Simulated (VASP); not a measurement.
# B6N (I4/mmm) in VASP: single point with PBE

Aim: the single point of B6N with PBE.

All numbers are computed with VASP 6.6.1; they aren't measurements. Logs are shortened: lines on timing, memory, paths and dates and some standing lists are left out, and cuts for length are marked.

**1. The cell of the first run**

It takes space group I4/mmm (No. 139, tetragonal). Conventional cell: a = 3.662 Å, b = 3.662 Å, c = 9.665 Å, α = 90.00°, β = 90.00°, γ = 90.00°. B (site symmetry 2mm) has 2 B at 1.59 to 1.62 Å within 2.1 Å. Within 2.2 Å of B (site symmetry mmm) lie 2 B at 1.62 Å and 2 N at 1.83 Å. N (site symmetry 4/mmm) has 12 B at 1.83 to 2.45 Å within 2.5 Å.

The cell was generated, and may not be a known phase.

**2. Single point, PBE**

INCAR

```
SYSTEM = B6N
PREC     = Accurate       ! precision mode
ENCUT    = 600            ! plane-wave cutoff, eV
EDIFF    = 1E-6           ! SCF threshold, eV
ISMEAR   = 0              ! smearing method
SIGMA    = 0.2            ! smearing width, eV
LREAL    = .False.        ! projectors in reciprocal space
LASPH    = .True.         ! aspherical terms in the spheres
NELM     = 120            ! most SCF steps
ALGO     = Normal         ! electronic algorithm
ISIF     = 2              ! what is computed and relaxed
LWAVE    = .False.        ! write WAVECAR
LCHARG   = .True.         ! write CHGCAR
GGA      = PE             ! functional
LELF     = .True.         ! ELF
LVHAR    = .True.       
NBANDS   = 20             ! bands
GGA_COMPAT= .False.
```

KPOINTS

```
Automatic mesh
0
Gamma
  6 6 6
  0 0 0
```

POSCAR

```
B6N
1.0
   -1.8311327831      1.8311327831      4.8325500220
    1.8311327831     -1.8311327831      4.8325500220
    1.8311327831      1.8311327831     -4.8325500220
B N
6 1
Direct
    0.8321312150      0.3321312150      0.5000000000
    0.3321312150      0.8321312150      0.5000000000
    0.1678687850      0.6678687850      0.5000000000
    0.6678687850      0.1678687850      0.5000000000
    0.5000000000      0.0000000000      0.5000000000
    0.0000000000      0.5000000000      0.5000000000
    0.0000000000      0.0000000000      0.0000000000
```

Potentials or basis: VASP PAW PBE potentials, release 64 (B, N).

Launch:

```sh
> cat potpaw_PBE.64/B/POTCAR potpaw_PBE.64/N/POTCAR > POTCAR
> mpirun -np 1 vasp_std > vasp.out
```

OUTCAR:

```text
SYSTEM = B6N
   PREC = Accurate
   ENCUT = 600
   EDIFF = 1E-6
   ISMEAR = 0
   LREAL = .False.
   LASPH = .True.
   NELM = 120
   ISIF = 2
   GGA = PE

 ion  position               nearest neighbor table
   1  0.832  0.332  0.500-   4 1.59   6 1.62
   2  0.332  0.832  0.500-   3 1.59   5 1.62
   3  0.168  0.668  0.500-   2 1.59   6 1.62
   4  0.668  0.168  0.500-   1 1.59   5 1.62
   5  0.500  0.000  0.500-   2 1.62   4 1.62   7 1.83   7 1.83
   6  0.000  0.500  0.500-   1 1.62   3 1.62   7 1.83   7 1.83
   7  0.000  0.000  0.000-   5 1.83   6 1.83   6 1.83   5 1.83

  LATTYP: Found a body centered tetragonal cell.
 ALAT       =     3.6622655662
 C/A-ratio  =     2.6391040926

  Lattice vectors:

 A1 = (  -1.8311327831,   1.8311327831,   4.8325500220)
 A2 = (   1.8311327831,  -1.8311327831,   4.8325500220)
 A3 = (   1.8311327831,   1.8311327831,  -4.8325500220)

Analysis of symmetry for initial positions (statically):
=====================================================================
 Subroutine PRICEL returns:
 Original cell was already a primitive cell.

 Routine SETGRP: Setting up the symmetry group for a
 body centered tetragonal supercell.

 Subroutine GETGRP returns: Found 16 space group operations
 (whereof 16 operations were pure point group operations)
 out of a pool of 16 trial point group operations.

The static configuration has the point symmetry D_4h.

Analysis of symmetry for dynamics (positions and initial velocities):
=====================================================================
 Subroutine PRICEL returns:
 Original cell was already a primitive cell.

 Routine SETGRP: Setting up the symmetry group for a
 body centered tetragonal supercell.

 Subroutine GETGRP returns: Found 16 space group operations
 (whereof 16 operations were pure point group operations)
 out of a pool of 16 trial point group operations.

The dynamic configuration has the point symmetry D_4h.

 Subroutine INISYM returns: Found 16 space group operations
 (whereof 16 operations are pure point group operations),
 and found     1 'primitive' translations

----------------------------------------------------------------------------------------

                                     Primitive cell

  volume of cell :      64.8151

  direct lattice vectors                    reciprocal lattice vectors
[... 95 lines left out ...]
   ENCUT  =  600.0 eV  44.10 Ry    6.64 a.u.  10.95 10.95 10.95*2*pi/ulx,y,z
   NELM   =    120;   NELMIN=  2; NELMDL= -5     # of ELM steps
   EDIFF  = 0.1E-05   stopping-criterion for ELM
   LREAL  =      F    real-space projection
[... 7 lines left out ...]
   TEBEG  =    0.0;   TEEND  =   0.0 temperature during run
   PSTRESS=    0.0 pullay stress
   NELECT =      23.0000    total number of electrons
   NUPDOWN=      -1.0000    fix difference up-down
   EMIN   =  10.00;   EMAX   =-10.00  energy-range for DOS
   EFERMI =   0.00;   METHOD = LEGACY
   ISMEAR =     0;   SIGMA  =   0.20  broadening in eV -4-tet -1-fermi 0-gaus
   EFERMI_NEDOS =   21; number of points for ismear=-14 and -15
   IALGO  =     38    algorithm
   IMIX   =      4    mixing-type and parameters
     AMIX     =   0.40;   BMIX     =  1.00
     AMIX_MAG =   1.60;   BMIX_MAG =  1.00
  volume/ion in A,a.u.               =       9.26        62.48
  Fermi-wavevector in a.u.,A,eV,Ry     =   1.159023  2.190236 18.277177  1.343335
  Thomas-Fermi vector in A             =   2.295620
   LORBIT       =      0    0 simple, 1 ext, 2 COOP (PROOUT), +10 PAW based schemes
   GGA     = PE    functional components
   LHFCALC =     F    Hartree Fock is set to
   AEXX    =    0.0000 exact exchange contribution
   IVDW    =     0    specifies the selected vdW correction
   LEPSILON=     F    determine dielectric tensor
   LRPA    =     F    only Hartree local field effects (RPA)
 non-spin polarized calculation
 Gauss-broadening in eV      SIGMA  =   0.20
  energy-cutoff  :      600.00
  volume of cell :       64.82
 maximum number of plane-waves:      2187
 NGX is ok and might be reduce to    48

 number of electron      23.0000000 magnetization

 Free energy of the ion-electron system (eV)
  ---------------------------------------------------
  ext. energy  EPLUGINS =         0.00000000
  ---------------------------------------------------
  free energy    TOTEN  =       -38.58312236 eV

  energy without entropy =      -38.54105832  energy(sigma->0) =      -38.56209034

 E-fermi :   4.0783     XC(G=0): -10.7438

 val. band max:        4.0421157592   @ k =  -0.3333   0.1667  -0.0000
 cond. band min:       4.0960893485   @ k =   0.1667   0.1667   0.0000
 fundamental gap:      0.0539735893
 Fermi energy:         4.0783290903

 k-point     1 :       0.0000    0.0000    0.0000
  band No.  band energies     occupation
      1     -12.4977      2.00000
      2      -6.0104      2.00000
      3      -4.6161      2.00000
      4      -2.5514      2.00000
      5      -2.5514      2.00000
      6      -1.2550      2.00000
[... 541 lines left out ...]
     19       9.4720      0.00000
     20      12.2124      0.00000

 [... further k-points ...]

------------------------ aborting loop because EDIFF is reached ----------------------------------------

  FORCE on cell =-STRESS in cart. coord.  units (eV):
  Direction    XX          YY          ZZ          XY          YZ          ZX
  --------------------------------------------------------------------------------------
  -------------------------------------------------------------------------------------
  Total       -0.0507178     -0.0507178     -0.0676464      0.0000000     -0.0000000     -0.0000000
  in kB       -1.2537036     -1.2537036     -1.6721650      0.0000000     -0.0000000     -0.0000000
  external PRESSURE =      -1.3931907 kB  Pullay stress =       0.0000000 kB

 VOLUME and BASIS-vectors are now :
 -----------------------------------------------------------------------------
  energy-cutoff  :      600.00
  volume of cell :       64.82
      direct lattice vectors                 reciprocal lattice vectors
    -1.831132783  1.831132783  4.832550022     0.000000000  0.273055021  0.103465044
     1.831132783 -1.831132783  4.832550022     0.273055021  0.000000000  0.103465044
     1.831132783  1.831132783 -4.832550022     0.273055021  0.273055021  0.000000000

 POSITION                                       TOTAL-FORCE (eV/Angst)
 -----------------------------------------------------------------------------------
      0.00000      1.83113      3.21008         0.000000      0.000000      0.000480
      1.83113      0.00000      3.21008         0.000000      0.000000      0.000480
      1.83113      0.00000      1.62247        -0.000000     -0.000000     -0.000480
      0.00000      1.83113      1.62247        -0.000000     -0.000000     -0.000480
      0.00000      1.83113      0.00000         0.000000      0.000000     -0.000000
      1.83113      0.00000      0.00000         0.000000      0.000000     -0.000000
      0.00000      0.00000      0.00000         0.000000      0.000000     -0.000000
 -----------------------------------------------------------------------------------
    total drift:                               -0.000000     -0.000000      0.000000

  FREE ENERGIE OF THE ION-ELECTRON SYSTEM (eV)
  ---------------------------------------------------
  free  energy   TOTEN  =       -38.5831223579 eV

  energy  without entropy=      -38.5410583235  energy(sigma->0) =      -38.56209034
```

Run time: 3.2 min. Hardware: 1 thread of Intel Xeon 8481C, shared host; peak memory 0.31 GiB.

What came out:

| Item | Value |
| --- | --- |
| Free energy | -38.5831 eV |
| Pressure | -0.1 GPa |
| Band gap on the k mesh | zero (an odd number of electrons rules out a gap without spin polarisation) |

Caveat: an odd number of electrons without spin polarisation forces a metal; a magnetic or distorted state may lie lower.

The gap in the log of VASP goes by the Fermi energy; the results here count the filled bands.